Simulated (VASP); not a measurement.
# YHf2Ir (P1) in VASP: a series of runs

YHf2Ir is run at these levels: PBE; tasks: single point.

All numbers are computed with VASP 6.6.1; they aren't measurements. Logs are shortened: lines on timing, memory, paths and dates and some standing lists are left out, and cuts for length are marked.

### Step 1. The cell of the first run

The typed cell holds 8 atoms: a = 4.293 Å, b = 5.646 Å, c = 6.880 Å, α = 90.00°, β = 90.00°, γ = 67.66°.

### Step 2. Single point, PBE

INCAR

```
SYSTEM = YHf2Ir
ALGO     = Normal         ! electronic algorithm
EDIFF    = 1E-6           ! SCF threshold, eV
ENCUT    = 520            ! plane-wave cutoff, eV
GGA      = PE             ! functional
ISIF     = 2              ! what is computed and relaxed
ISMEAR   = -1             ! smearing method
LASPH    = .TRUE.         ! aspherical terms in the spheres
LCHARG   = .FALSE.        ! write CHGCAR
LREAL    = .FALSE.        ! projectors in reciprocal space
LWAVE    = .FALSE.        ! write WAVECAR
NBANDS   = 50             ! bands
NELM     = 100            ! most SCF steps
PREC     = Accurate       ! precision mode
SIGMA    = 0.1            ! smearing width, eV
```

KPOINTS

```
k-points
0
G
  4 3 2
  0 0 0
```

POSCAR

```
YHf2Ir
1.0
    4.2933400000      0.0000000000      0.0000000000
    2.1466700000     -5.2224730000      0.0000000000
    0.0000000000      0.0000000000     -6.8801530000
Hf Ir Y
4 2 2
Direct
    0.3574675807      0.2865830039      0.9444821939
    0.6433056536      0.7137436613      0.4445543580
    0.6436154563      0.7128128762      0.0532068110
    0.3535851269      0.2886823924      0.5550766095
    0.7955569867      0.4165886545      0.7509664393
    0.2071357754      0.5822542309      0.2515119940
    0.0719814714      0.8553811575      0.7494658912
    0.9262647604      0.1434628767      0.2505559106
```

Potentials or basis: VASP PAW PBE potentials, release 64 (Hf_pv, Ir, Y_sv).

The run is started by

```sh
> cat potpaw_PBE.64/Hf_pv/POTCAR potpaw_PBE.64/Ir/POTCAR potpaw_PBE.64/Y_sv/POTCAR > POTCAR
> mpirun -np 1 vasp_std > vasp.out
```

OUTCAR:

```text
SYSTEM = YHf2Ir
   EDIFF = 1E-6
   ENCUT = 520
   GGA = PE
   ISIF = 2
   ISMEAR = -1
   LASPH = .TRUE.
   LREAL = .FALSE.
   NELM = 100
   PREC = Accurate

 ion  position               nearest neighbor table
   1  0.357  0.287  0.944-   5 2.60   6 2.62   5 2.63   4 2.68   3 3.09   8 3.09   8 3.11   3 3.18
                             3 3.18   7 3.26   7 3.39   7 3.39
   2  0.643  0.714  0.445-   6 2.61   5 2.62   6 2.62   3 2.69   7 3.09   7 3.09   4 3.10   4 3.17
                             4 3.19   8 3.26   8 3.37   8 3.39
   3  0.644  0.713  0.053-   5 2.59   6 2.63   6 2.64   2 2.69   7 3.09   7 3.09   1 3.09   1 3.18
                             1 3.18   8 3.27   8 3.39   8 3.40
   4  0.354  0.289  0.555-   6 2.59   5 2.60   5 2.64   1 2.68   8 3.09   8 3.09   2 3.10   2 3.17
                             2 3.19   7 3.25   7 3.39   7 3.40
   5  0.796  0.417  0.751-   3 2.59   4 2.60   1 2.60   2 2.62   1 2.63   4 2.64   7 2.93   7 3.13
                             7 3.15   8 3.72   8 3.73
   6  0.207  0.582  0.252-   4 2.59   2 2.61   1 2.62   2 2.62   3 2.63   3 2.64   8 2.93   8 3.14
                             8 3.14   7 3.71   7 3.74
   7  0.072  0.855  0.749-   5 2.93   3 3.09   3 3.09   2 3.09   2 3.09   5 3.13   5 3.15   4 3.25
                             1 3.26   1 3.39   4 3.39   1 3.39   4 3.40   6 3.71   6 3.74   8 3.75
   8  0.926  0.143  0.251-   6 2.93   1 3.09   4 3.09   4 3.09   1 3.11   6 3.14   6 3.14   2 3.26
                             3 3.27   2 3.37   2 3.39   3 3.39   3 3.40   5 3.72   5 3.73   7 3.75

  LATTYP: Found a base centered orthorhombic cell.
 ALAT       =     4.2933400000
 B/A-ratio  =     2.4328252596
 C/A-ratio  =     1.6025176203

  Lattice vectors:

 A1 = (   2.1466700000,   5.2224730000,   0.0000000000)
 A2 = (   2.1466700000,  -5.2224730000,   0.0000000000)
 A3 = (   0.0000000000,   0.0000000000,  -6.8801530000)

Analysis of symmetry for initial positions (statically):
=====================================================================
 Subroutine PRICEL returns:
 Original cell was already a primitive cell.

 Routine SETGRP: Setting up the symmetry group for a
 base centered orthorhombic supercell.

 Subroutine GETGRP returns: Found  1 space group operations
 (whereof  1 operations were pure point group operations)
 out of a pool of  8 trial point group operations.

The static configuration has the point symmetry C_1 .

Analysis of symmetry for dynamics (positions and initial velocities):
=====================================================================
 Subroutine PRICEL returns:
 Original cell was already a primitive cell.

 Routine SETGRP: Setting up the symmetry group for a
 base centered orthorhombic supercell.
[... 136 lines left out ...]
   POTIM  = 0.5000    time-step for ionic-motion
   TEBEG  =    0.0;   TEEND  =   0.0 temperature during run
   PSTRESS=    0.0 pullay stress
   NELECT =      80.0000    total number of electrons
   NUPDOWN=      -1.0000    fix difference up-down
   EMIN   =  10.00;   EMAX   =-10.00  energy-range for DOS
   EFERMI =   0.00;   METHOD = LEGACY
   ISMEAR =    -1;   SIGMA  =   0.10  broadening in eV -4-tet -1-fermi 0-gaus
   EFERMI_NEDOS =   21; number of points for ismear=-14 and -15
   IALGO  =     38    algorithm
   IMIX   =      4    mixing-type and parameters
     AMIX     =   0.40;   BMIX     =  1.00
     AMIX_MAG =   1.60;   BMIX_MAG =  1.00
  volume/ion in A,a.u.               =      19.28       130.13
  Fermi-wavevector in a.u.,A,eV,Ry     =   1.315270  2.485500 23.537203  1.729936
  Thomas-Fermi vector in A             =   2.445465
   LORBIT       =      0    0 simple, 1 ext, 2 COOP (PROOUT), +10 PAW based schemes
   GGA     = PE    functional components
   LHFCALC =     F    Hartree Fock is set to
   AEXX    =    0.0000 exact exchange contribution
   IVDW    =     0    specifies the selected vdW correction
   LEPSILON=     F    determine dielectric tensor
   LRPA    =     F    only Hartree local field effects (RPA)
 non-spin polarized calculation
  energy-cutoff  :      520.00
  volume of cell :      154.27
 maximum number of plane-waves:      4179
   NGX = 15   NGY = 21   NGZ = 25

 number of electron      80.0000000 magnetization

 Free energy of the ion-electron system (eV)
  ---------------------------------------------------
  ext. energy  EPLUGINS =         0.00000000
  ---------------------------------------------------
  free energy    TOTEN  =       -72.37283032 eV

  energy without entropy =      -72.07718169  energy(sigma->0) =      -72.22500601

 E-fermi :   6.2422     XC(G=0): -11.8718

 val. band max:        6.2418740840   @ k =   0.5000   0.3333   0.5000
 cond. band min:       6.2430331018   @ k =   0.0000   0.0000   0.5000
 fundamental gap:      0.0011590179
 Fermi energy:         6.2421985680

 k-point     1 :       0.0000    0.0000    0.0000
  band No.  band energies     occupation
      1     -35.6666      2.00000
      2     -35.6497      2.00000
      3     -24.6216      2.00000
      4     -24.5784      2.00000
      5     -24.1937      2.00000
      6     -24.1246      2.00000
[... 731 lines left out ...]
     49       8.7841      0.00000
     50       8.7879      0.00000

------------------------ aborting loop because EDIFF is reached ----------------------------------------

  FORCE on cell =-STRESS in cart. coord.  units (eV):
  Direction    XX          YY          ZZ          XY          YZ          ZX
  --------------------------------------------------------------------------------------
  -------------------------------------------------------------------------------------
  Total       23.8791328     23.5076435     26.4019709      0.2254835      0.0310186      0.0405948
  in kB      248.0044938    244.1462709    274.2062489      2.3418317      0.3221538      0.4216106
  external PRESSURE =     255.4523379 kB  Pullay stress =       0.0000000 kB

 VOLUME and BASIS-vectors are now :
 -----------------------------------------------------------------------------
  energy-cutoff  :      520.00
  volume of cell :      154.27
      direct lattice vectors                 reciprocal lattice vectors
     4.293340000  0.000000000  0.000000000     0.232918893  0.095740083  0.000000000
     2.146670000 -5.222473000  0.000000000     0.000000000 -0.191480167  0.000000000
     0.000000000  0.000000000 -6.880153000     0.000000000  0.000000000 -0.145345605

 POSITION                                       TOTAL-FORCE (eV/Angst)
 -----------------------------------------------------------------------------------
      2.14993     -1.49667     -6.49818         0.037235      0.860108     -1.715534
      4.29410     -3.72751     -3.05860        -0.072142     -0.820982     -1.601018
      4.29343     -3.72265     -0.36607        -0.036086     -0.805590      1.354601
      2.13777     -1.50764     -3.81901         0.178492      0.943264      1.558082
      4.30988     -2.17562     -5.16676        -0.277279      0.335505      0.131056
      2.13921     -3.04081     -1.73044         0.099184     -0.412931      0.216642
      2.14526     -4.46720     -5.15644        -0.008365     -0.785711      0.019157
      4.28474     -0.74923     -1.72386         0.078961      0.686337      0.037014
 -----------------------------------------------------------------------------------
    total drift:                                0.000054      0.000101     -0.000414

  FREE ENERGIE OF THE ION-ELECTRON SYSTEM (eV)
  ---------------------------------------------------
  free  energy   TOTEN  =       -72.3728303241 eV

  energy  without entropy=      -72.0771816906  energy(sigma->0) =      -72.22500601
```

It took 4.1 min on 1 thread of AMD EPYC, shared host; peak memory 0.29 GiB.

What came out:

- Free energy: -72.3728 eV
- Pressure: 25.5 GPa
- Largest force: 1.919 eV/Å
- Band gap on the k mesh: zero (bands 40 and 41 overlap by 0.25 eV)

Forces on the atoms (eV/Å):
```
Hf   0.037  0.860 -1.716
Hf  -0.072 -0.821 -1.601
Hf  -0.036 -0.806  1.355
Hf   0.178  0.943  1.558
Ir  -0.277  0.336  0.131
Ir   0.099 -0.413  0.217
Y   -0.008 -0.786  0.019
Y    0.079  0.686  0.037
```

Caveat: the k points lie up to 0.46 Å⁻¹ apart; spin-orbit coupling is left out, which moves the levels of the heavy elements; forces of over 1 eV/Å act on the atoms, so gaps and moduli don't describe the material at rest.

### Step 3. Single point, PBE

INCAR

```
SYSTEM = YHf2Ir
PREC = Accurate ; ENCUT = 520
EDIFF = 1E-6 ; ISMEAR = -1
SIGMA = 0.1 ; LREAL = .FALSE.
LASPH = .TRUE. ; NELM = 60
ALGO = Normal ; ISIF = 2
LWAVE = .FALSE. ; LCHARG = .TRUE.
GGA = PE ; LELF = .TRUE.
LVHAR = .TRUE. ; NBANDS = 50
```

KPOINTS

```
regular mesh
0
G
  4 3 2
  0 0 0
```

POSCAR

```
YHf2Ir
1.0
    4.2933400000      0.0000000000      0.0000000000
    2.1466700000     -5.2224730000      0.0000000000
    0.0000000000      0.0000000000     -6.8801530000
Hf Ir Y
4 2 2
Direct
    0.3595011223      0.2841370362      0.9464533710
    0.6420183035      0.7164730196      0.4464996636
    0.6426954542      0.7145965140      0.0492353876
    0.3519811469      0.2882391158      0.5527993345
    0.7999350741      0.4148130589      0.7518276120
    0.2051797325      0.5829538994      0.2528506270
    0.0710551019      0.8565430592      0.7488986073
    0.9255228326      0.1413677007      0.2510490682
```

Potentials or basis: VASP PAW PBE potentials, release 64 (Hf_pv, Ir, Y_sv).

The run is started by

```sh
> cat potpaw_PBE.64/Hf_pv/POTCAR potpaw_PBE.64/Ir/POTCAR potpaw_PBE.64/Y_sv/POTCAR > POTCAR
> mpirun -np 1 vasp_std > vasp.out
```

Run time: 4 min. Hardware: 1 thread of AMD EPYC, shared host; peak memory 0.29 GiB.

The run converged. Its results:

```
Free energy            : -72.4986 eV
Pressure               : 24.9 GPa
Largest force          : 1.678 eV/Å
Band gap on the k mesh : zero (bands 40 and 41 overlap by 0.30 eV)
```

Forces on the atoms (eV/Å):
```
Hf   0.060  0.695 -1.526
Hf  -0.138 -0.625 -1.326
Hf  -0.064 -0.613  0.872
Hf   0.327  0.872  1.241
Ir  -0.501  0.375  0.238
Ir   0.174 -0.532  0.399
Y    0.012 -0.734  0.032
Y    0.130  0.561  0.069
```

Stress tensor (GPa, compression positive):
```
24.19  0.37  0.09
 0.37 24.22  0.06
 0.09  0.06 26.32
```

Levels at points of the mesh, in eV from the Fermi level:
| k point | band 38 | band 39 | band 40 | band 41 | band 42 | band 43 |
| --- | --- | --- | --- | --- | --- | --- |
| (0.00, 0.00, 0.00) | -0.80 | -0.46 | -0.23 | 0.04 | 0.58 | 0.78 |
| (0.50, 0.00, 0.00) | -0.32 | -0.18 | 0.04 | 0.18 | 0.43 | 0.74 |
| (0.00, 0.00, 0.50) | -0.61 | -0.05 | -0.04 | 0.14 | 0.15 | 0.73 |
| (0.50, 0.00, 0.50) | -0.76 | -0.02 | -0.01 | 0.32 | 0.36 | 0.64 |

Caveat: the k points lie up to 0.46 Å⁻¹ apart; spin-orbit coupling is left out, which moves the levels of the heavy elements; forces of over 1 eV/Å act on the atoms, so gaps and moduli don't describe the material at rest.

(Part 1 of 2 ends here.)
